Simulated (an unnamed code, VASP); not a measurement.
# ZrSi15C15: VASP beside the unnamed code

```
Si Zr C
1.0
     6.18792    0.00000    0.00000
    -3.09396    5.35890    0.00000
     0.00000    0.00000   10.12878
Si Zr C
15 1 15
Direct
  0.33450 0.16913 0.93940
  0.00301 0.00537 0.68981
  0.00020 0.99978 0.18722
  0.33478 0.66893 0.93862
  0.20346 0.78962 0.42640
  0.99784 0.50630 0.69376
  0.00100 0.49825 0.18593
  0.83525 0.16913 0.93940
  0.66820 0.33574 0.43784
  0.50423 0.00783 0.69085
  0.50148 0.00235 0.18692
  0.83556 0.67050 0.93977
  0.58679 0.78961 0.42639
  0.50909 0.50630 0.69376
  0.49787 0.49824 0.18593
  0.15738 0.31410 0.45268
  0.33790 0.17261 0.75128
  0.16492 0.32922 0.23428
  0.00044 0.00026 0.99933
  0.33600 0.67137 0.74678
  0.16789 0.83340 0.24688
  0.97887 0.50886 0.50833
  0.00168 0.50381 0.99787
  0.83535 0.17261 0.75128
  0.66828 0.33593 0.24861
  0.50811 0.01558 0.50298
  0.50074 0.00087 0.99873
  0.83793 0.67522 0.75342
  0.66611 0.83339 0.24687
  0.53065 0.50887 0.50833
  0.50275 0.50381 0.99787
```

Alike in both runs: functional PBE; k mesh 1 × 1 × 1; occupations fermi-dirac, width 0.01 eV; no spin polarisation.

The unnamed code relaxed the structure, and its values are those at the end. VASP's run is a single point on that final structure, the one shown.

```csv
,VASP,unnamed code
version,VASP 6.6.1,unnamed code
potentials or method,"VASP PAW PBE potentials, release 64 (Si, Zr_sv, C), cutoff 520 eV",plane-wave PAW DFT
valence electrons in the cell,132,132
```

|  | VASP | unnamed code | unnamed code less VASP |
| --- | --- | --- | --- |
| rms of the force components (eV/Å) | 0.006 | 0.001 | -0.0047 |

Time and hardware:

- unnamed code: 16 s of wall time on 8 threads of an Arm Neoverse V1, started by `dft run input.yaml --threads 8 --pin off --max-ram 19783MiB --backend cpu --events-out ev --progress --plain --runs-dir out`.

Each run was timed once on a shared host, so it is rough. The unnamed code's time covers its whole relaxation, of 16 steps. The unnamed code was a development build.
